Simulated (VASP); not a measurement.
# GaN (F-43m) in VASP: G0W0 quasiparticle levels with PBE

Aim: the G0W0 quasiparticle levels of GaN with PBE.

All numbers are computed with VASP 6.6.1; they aren't measurements. Logs are shortened: lines on timing, memory, paths and dates and some standing lists are left out, and cuts for length are marked.

**1. The cell of the first run**

It takes space group F-43m (No. 216, cubic). Conventional cell: a = 4.498 Å, b = 4.498 Å, c = 4.498 Å, α = 90.00°, β = 90.00°, γ = 90.00°. Within 2.6 Å of Ga (site symmetry -43m) lie 4 N at 1.95 Å. N (site symmetry -43m) has 4 Ga at 1.95 Å within 2.6 Å.

**2. G0W0 quasiparticle levels, PBE**

POSCAR reads:

```
GaN
1.0
    0.0000000000      2.2489525436      2.2489525436
    2.2489525436      0.0000000000      2.2489525436
    2.2489525436      2.2489525436      0.0000000000
Ga N
1 1
Direct
    0.0000000000      0.0000000000      0.0000000000
    0.2500000000      0.2500000000      0.2500000000
```

INCAR.step1 reads:

```
PREC     = Accurate       # precision mode
ENCUT    = 500            # plane-wave cutoff, eV
EDIFF    = 1E-8           # SCF threshold, eV
ISMEAR   = 0              # smearing method
SIGMA    = 0.01           # smearing width, eV
LREAL    = False          # projectors in reciprocal space
LASPH    = True           # aspherical terms in the spheres
NELM     = 100            # most SCF steps
ALGO     = Normal         # electronic algorithm
LWAVE    = True           # write WAVECAR
LCHARG   = False          # write CHGCAR
GGA      = PE             # functional
```

INCAR.step2 reads:

```
PREC     = Accurate       # precision mode
ENCUT    = 500            # plane-wave cutoff, eV
EDIFF    = 1E-8           # SCF threshold, eV
ISMEAR   = 0              # smearing method
SIGMA    = 0.01           # smearing width, eV
LREAL    = False          # projectors in reciprocal space
LASPH    = True           # aspherical terms in the spheres
NELM     = 1              # most SCF steps
ALGO     = Exact          # electronic algorithm
LWAVE    = True           # write WAVECAR
LCHARG   = False          # write CHGCAR
GGA      = PE             # functional
NBANDS   = 103            # bands
LOPTICS  = True           # frequency-dependent dielectric function
ISTART   = 1
```

INCAR.step3 reads:

```
PREC     = Accurate       # precision mode
ENCUT    = 500            # plane-wave cutoff, eV
EDIFF    = 1E-8           # SCF threshold, eV
ISMEAR   = 0              # smearing method
SIGMA    = 0.01           # smearing width, eV
LREAL    = False          # projectors in reciprocal space
LASPH    = True           # aspherical terms in the spheres
ALGO     = EVGW0          # electronic algorithm
LWAVE    = False          # write WAVECAR
LCHARG   = False          # write CHGCAR
GGA      = PE             # functional
NELMGW   = 1            
NBANDS   = 103            # bands
ENCUTGW  = 150.0          # cutoff of the response function
NOMEGA   = 96             # frequency points
PRECFOCK = Fast         
ISTART   = 1            
NBANDSGW = 17           
OMEGAMAX = 20
```

KPOINTS reads:

```
regular mesh
0
Gamma
  6 6 6
```

Potentials or basis: VASP PAW PBE potentials, release 64 (Ga_d_GW, N_GW).

On the command line:

```console
cat potpaw_PBE.64/Ga_d_GW/POTCAR potpaw_PBE.64/N_GW/POTCAR > POTCAR
cp INCAR.step1 INCAR
mpirun -np 1 vasp_std > vasp.out
cp INCAR.step2 INCAR
mpirun -np 1 vasp_std > vasp.out
cp INCAR.step3 INCAR
mpirun -np 1 vasp_std > vasp.out
```

OUTCAR:

```text
PREC = Accurate
   ENCUT = 500
   EDIFF = 1E-8
   ISMEAR = 0
   LREAL = False
   LASPH = True
   GGA = PE
   NELMGW = 1
   ENCUTGW = 150.0
   PRECFOCK = Fast
   ISTART = 1

 ion  position               nearest neighbor table
   1  0.000  0.000  0.000-   2 1.95   2 1.95   2 1.95   2 1.95
   2  0.250  0.250  0.250-   1 1.95   1 1.95   1 1.95   1 1.95

  LATTYP: Found a face centered cubic cell.
 ALAT       =     4.4979050872

  Lattice vectors:

 A1 = (   0.0000000000,   2.2489525436,   2.2489525436)
 A2 = (   2.2489525436,   0.0000000000,   2.2489525436)
 A3 = (   2.2489525436,   2.2489525436,   0.0000000000)

Analysis of symmetry for initial positions (statically):
=====================================================================
 Subroutine PRICEL returns:
 Original cell was already a primitive cell.

 Routine SETGRP: Setting up the symmetry group for a
 face centered cubic supercell.

 Subroutine GETGRP returns: Found 24 space group operations
 (whereof 24 operations were pure point group operations)
 out of a pool of 48 trial point group operations.

The static configuration has the point symmetry T_d .

Analysis of symmetry for dynamics (positions and initial velocities):
=====================================================================
 Subroutine PRICEL returns:
 Original cell was already a primitive cell.

 Routine SETGRP: Setting up the symmetry group for a
 face centered cubic supercell.

 Subroutine GETGRP returns: Found 24 space group operations
 (whereof 24 operations were pure point group operations)
 out of a pool of 48 trial point group operations.

The dynamic configuration has the point symmetry T_d .

 Subroutine INISYM returns: Found 24 space group operations
 (whereof 24 operations are pure point group operations),
 and found     1 'primitive' translations

----------------------------------------------------------------------------------------

                                     Primitive cell

  volume of cell :      22.7494

  direct lattice vectors                    reciprocal lattice vectors
     0.000000000  2.248952544  2.248952544    -0.222325723  0.222325723  0.222325723
     2.248952544  0.000000000  2.248952544     0.222325723 -0.222325723  0.222325723
     2.248952544  2.248952544  0.000000000     0.222325723  0.222325723 -0.222325723

  length of vectors
     3.180499188  3.180499188  3.180499188     0.385079448  0.385079448  0.385079448

  position of ions in fractional coordinates (direct lattice)
     0.000000000  0.000000000  0.000000000
     0.250000000  0.250000000  0.250000000

  ion indices of the primitive-cell ions
   primitive index   ion index
                 1           1
                 2           2

----------------------------------------------------------------------------------------

 KPOINTS: regular mesh

Automatic generation of k-mesh.
 Grid dimensions read from file:
 generate k-points for:    6    6    6

 Generating k-lattice:

  Cartesian coordinates                     Fractional coordinates (reciprocal lattice)
    -0.037054287  0.037054287  0.037054287     0.166666667  0.000000000  0.000000000
     0.037054287 -0.037054287  0.037054287     0.000000000  0.166666667  0.000000000
     0.037054287  0.037054287 -0.037054287     0.000000000  0.000000000  0.166666667

  Length of vectors
     0.064179908  0.064179908  0.064179908

  Shift w.r.t. Gamma in fractional coordinates (k-lattice)
     0.000000000  0.000000000  0.000000000

 Subroutine IBZKPT returns following result:
 ===========================================

 Found     16 irreducible k-points:

 Following reciprocal coordinates:
            Coordinates               Weight
  0.000000  0.000000  0.000000      1.000000
  0.166667  0.000000  0.000000      8.000000
  0.333333  0.000000  0.000000      8.000000
  0.500000  0.000000  0.000000      4.000000
  0.166667  0.166667  0.000000      6.000000
  0.333333  0.166667  0.000000     24.000000
[... 8 lines left out ...]
 -0.333333  0.333333  0.166667     24.000000
 -0.333333  0.500000  0.166667     12.000000
   k-points           NKPTS =     16   k-points in BZ     NKDIM =    216   number of bands    NBANDS=    103
   number of dos      NEDOS =    301   number of ions     NIONS =      2
   total plane-waves  NPLWV =  13824
   dimension x,y,z NGX =    24 NGY =   24 NGZ =   24
   dimension x,y,z NGXF=    48 NGYF=   48 NGZF=   48
   ions per type =               1   1
   NGX,Y,Z   is equivalent  to a cutoff of  12.54, 12.54, 12.54 a.u.
   NGXF,Y,Z  is equivalent  to a cutoff of  25.09, 25.09, 25.09 a.u.
 SYSTEM =  unknown system
   PREC   = accura    normal or accurate (medium, high low for compatibility)
   ISTART =      1    job   : 0-new  1-cont  2-samecut
   ICHARG =      0    charge: 1-file 2-atom 10-const
   ISPIN  =      1    spin polarized calculation?
   LNONCOLLINEAR =      F non collinear calculations
   LSORBIT =      F    spin-orbit coupling
   LASPH  =      T    aspherical Exc in radial PAW
   ENCUT  =  500.0 eV  36.75 Ry    6.06 a.u.   5.80  5.80  5.80*2*pi/ulx,y,z
   NELM   =     60;   NELMIN=  2; NELMDL=  0     # of ELM steps
   EDIFF  = 0.1E-07   stopping-criterion for ELM
   LREAL  =      F    real-space projection
   EDIFFG = 0.1E-06   stopping-criterion for IOM
   NSW    =      0    number of steps for IOM
   IBRION =     -1    ionic relax: 0-MD 1-quasi-New 2-CG
   NFREE  =      0    steps in history (QN), initial steepest desc. (CG)
   ISIF   =      0    stress and relaxation
   ISYM   =      3    0-nonsym 1-usesym 2-fastsym
   POTIM  = 0.5000    time-step for ionic-motion
   TEBEG  =    0.0;   TEEND  =   0.0 temperature during run
   PSTRESS=    0.0 pullay stress
   NELECT =      18.0000    total number of electrons
   NUPDOWN=      -1.0000    fix difference up-down
   EMIN   =  10.00;   EMAX   =-10.00  energy-range for DOS
   EFERMI =   0.00;   METHOD = LEGACY
   ISMEAR =     0;   SIGMA  =   0.01  broadening in eV -4-tet -1-fermi 0-gaus
   EFERMI_NEDOS =   21; number of points for ismear=-14 and -15
   IALGO  =     38    algorithm
   IMIX   =      4    mixing-type and parameters
     AMIX     =   0.40;   BMIX     =  1.00
     AMIX_MAG =   1.60;   BMIX_MAG =  1.00
  volume/ion in A,a.u.               =      11.37        76.76
  Fermi-wavevector in a.u.,A,eV,Ry     =   1.514173  2.861371 31.194330  2.292719
  Thomas-Fermi vector in A             =   2.623866
   LORBIT       =      0    0 simple, 1 ext, 2 COOP (PROOUT), +10 PAW based schemes
   GGA     = PE    functional components
   LHFCALC =     T    Hartree Fock is set to
   PRECFOCK=fast      Normal, Fast or Accurate (Low or Medium for compatibility)
   ENCUT4O =  -1.0   cutoff for four orbital integrals eV
   NKREDX  =     1    reduce k-point grid by
   NKREDY  =     1    reduce k-point grid by
   NKREDZ  =     1    reduce k-point grid by
   AEXX    =    1.0000 exact exchange contribution
   HFSCREEN=    0.0000 screening length (either q_TF or 0.3 A-1)
   HFSCREENC=   0.0000 screening length for correlation (either q_TF or 0.3 A-1)
   ENCUTFOCK=  -1.0 apply spherical cutoff to Coloumb kernel
   IVDW    =     0    specifies the selected vdW correction
   LEPSILON=     F    determine dielectric tensor
   LRPA    =     F    only Hartree local field effects (RPA)
   LRPAFORCE           =     F    calculate RPA forces
   ENCUTGW             = 150.0    cutoff for response function in eV
   ENCUTGWSOFT         = 120.0    soft cutoff for Coulomb kernel in GW response function in eV
   ENCUTLF             =  -1.0    cutoff for local field effects
   NELMGW              =     1    number of iterations in solving QP/BSE equation
   NELMHF              =     1    number of iterations in the inner HF iteration
   NKREDLFX            =     1    NKREDLFY  =   1   NKREDLFZ  =   1
 non-spin polarized calculation
 Gauss-broadening in eV      SIGMA  =   0.01
  energy-cutoff  :      500.00
  volume of cell :       22.75
 maximum number of plane-waves:       589
  NGX = 14; NGY = 14; NGZ = 14
   NGX = 11   NGY = 11   NGZ = 11
 maximum number of plane-waves:       113

 QP shifts <psi_nk| G(iteration)W_0 |psi_nk>: iteration 1
 for sc-GW calculations column KS-energies equals QP-energies in previous step
 and V_xc(KS)=  KS-energies - (<T + V_ion + V_H > + <T+V_H+V_ion>^1  + <V_x>^1)

 k-point   1 :       0.0000    0.0000    0.0000
  band No.  KS-energies  QP-energies   sigma(KS)   V_xc(KS)     V^pw_x(r,r')   Z            occupation Imag(sigma)

      1     -10.8176     -11.8713     -16.4645     -14.8634     -24.6039       0.6581       2.0000       0.9726
      2      -8.3324     -11.2237     -25.4658     -21.4817     -34.7834       0.7257       2.0000       0.1645
      3      -8.3324     -11.2237     -25.4658     -21.4817     -34.7834       0.7257       2.0000       0.1645
      4      -8.3324     -11.2237     -25.4658     -21.4817     -34.7834       0.7257       2.0000       0.1645
      5      -8.0098     -11.0115     -25.8992     -21.8059     -35.1839       0.7333       2.0000       0.1090
      6      -8.0098     -11.0115     -25.8992     -21.8059     -35.1839       0.7333       2.0000       0.1090
[... 9 lines left out ...]
     16      23.9964      24.2286      -9.3680      -9.6659      -2.9938       0.7796       0.0000      -0.6469
     17      23.9964      24.2286      -9.3680      -9.6659      -2.9938       0.7796       0.0000      -0.6469

 k-point   2 :       0.1667    0.0000    0.0000
  band No.  KS-energies  QP-energies   sigma(KS)   V_xc(KS)     V^pw_x(r,r')   Z            occupation Imag(sigma)

      1     -10.5332     -11.6687     -17.1079     -15.4027     -25.2881       0.6659       2.0000       0.9323
      2      -8.2982     -11.1975     -25.5127     -21.5220     -34.8364       0.7265       2.0000       0.1631
      3      -8.2982     -11.1975     -25.5127     -21.5220     -34.8364       0.7265       2.0000       0.1631
      4      -8.2039     -11.0077     -24.9085     -21.0544     -34.0832       0.7275       2.0000       0.2022
      5      -8.0113     -11.0099     -25.8921     -21.8007     -35.1792       0.7329       2.0000       0.1100
      6      -8.0113     -11.0099     -25.8921     -21.8007     -35.1792       0.7329       2.0000       0.1100
[... 9 lines left out ...]
     16      22.0286      22.4296     -10.1037     -10.6145      -4.3927       0.7849       0.0000      -0.3532
     17      25.8022      26.4609      -9.7230     -10.5672      -3.0601       0.7802       0.0000      -0.7312

 k-point   3 :       0.3333    0.0000    0.0000
  band No.  KS-energies  QP-energies   sigma(KS)   V_xc(KS)     V^pw_x(r,r')   Z            occupation Imag(sigma)
[... 253 lines left out ...]
      1      -9.7746     -11.6450     -21.4180     -18.7305     -30.2465       0.6960       2.0000       0.5690
      2      -8.2105     -11.1421     -25.5476     -21.5293     -34.8375       0.7296       2.0000       0.1486
      3      -8.1444     -11.0828     -25.6651     -21.6406     -34.9835       0.7301       2.0000       0.1489
      4      -8.0332     -11.0203     -25.8656     -21.7862     -35.1897       0.7322       2.0000       0.1257
      5      -7.9868     -10.9814     -25.9172     -21.8322     -35.2310       0.7331       2.0000       0.1177
      6      -6.2500      -8.2898     -22.7081     -19.8880     -31.0360       0.7233       2.0000       0.3828
[... 9 lines left out ...]
     16      27.9936      28.7348     -11.0144     -11.9648      -3.9900       0.7798       0.0000      -0.9651
     17      29.3663      30.1995     -10.9776     -12.0183      -4.2903       0.8005       0.0000      -0.9246

 k-point  16 :      -0.3333    0.5000    0.1667
  band No.  KS-energies  QP-energies   sigma(KS)   V_xc(KS)     V^pw_x(r,r')   Z            occupation Imag(sigma)

      1      -9.7411     -11.6681     -21.7110     -18.9493     -30.5923       0.6977       2.0000       0.5429
      2      -8.2019     -11.1299     -25.4272     -21.4191     -34.6509       0.7305       2.0000       0.1408
      3      -8.1270     -11.0826     -25.7562     -21.7105     -35.1098       0.7305       2.0000       0.1482
      4      -8.0187     -10.9959     -25.9192     -21.8548     -35.2823       0.7325       2.0000       0.1397
      5      -7.9702     -10.9704     -25.9399     -21.8510     -35.2531       0.7337       2.0000       0.1147
      6      -6.1021      -8.0742     -22.5187     -19.7889     -30.7682       0.7224       2.0000       0.3920
[... 9 lines left out ...]
     16      28.2112      29.0565     -11.7212     -12.8017      -4.5395       0.7823       0.0000      -1.0751
     17      29.6287      30.5712     -11.2887     -12.4777      -4.5656       0.7927       0.0000      -0.9178
```

It took 6.8 min on 1 thread of Intel Xeon 6975P-C (Granite Rapids), shared host; peak memory 0.49 GiB.

Results:

- Quasiparticle gap: 2.90 eV
- Least direct quasiparticle gap: 2.90 eV
- Band gap of the starting levels on the mesh: 1.77 eV
- Least direct gap of the starting levels on the mesh: 1.77 eV

Caveat: the k points lie up to 0.40 Å⁻¹ apart; bands, screening cutoff and mesh are small and nothing is extrapolated, so the quasiparticle values aren't converged; the structure was generated, so it needn't be the stable form of GaN.
